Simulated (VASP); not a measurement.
## CdS: single point with PBEsol

CdS:

```
CELL_PARAMETERS angstrom
3.98327 0.00000 0.00005
-1.99164 3.44962 -0.00005
1.99168 -1.14990 3.46633
ATOMIC_POSITIONS crystal
Cd 0.99524 0.00476 0.01429
S 0.75476 0.24524 0.73571
```

```
Program                : VASP 6.6.1
Task                   : single point
Functional             : PBEsol
Potentials or basis    : VASP PAW PBE potentials, release 64 (Cd, S)
Cutoff                 : 520 eV
k mesh                 : 9 × 9 × 8
Occupations            : gaussian, width 0.02 eV
Spin                   : no spin polarisation
Dipole correction      : no
Further INCAR settings : ALGO = Normal; EDIFF = 1e-06; NBANDS = 16; ISYM = 0
```

* Pressure: 2.7 GPa
* Largest force: 0.012 eV/Å
* Band gap on the k mesh: 0.94 eV

Forces in eV/Å, atoms in the order of the input:
```
Cd   0.000  0.000  0.012
S    0.000  0.000 -0.012
```

Stress tensor (GPa, compression positive):
```
3.79 0.00 0.00
0.00 3.79 0.00
0.00 0.00 0.38
```

Levels at points of the mesh, in eV from the valence-band top:
```
           k point  band 7  band 8  band 9  band 10  band 11  band 12
(0.00, 0.00, 0.00)   -0.31    0.00    0.00     0.94     5.90     6.64
(0.00, 0.00, 0.50)   -5.01   -0.76   -0.76     3.27     7.07     7.21
```

Run time: 3.9 min on 1 thread of Oxide Virtual Turin-like Processor, on a shared host, peak memory 0.33 GiB.

Caveat: the PAW data sets were made with another functional, which shifts forces and pressure a little.
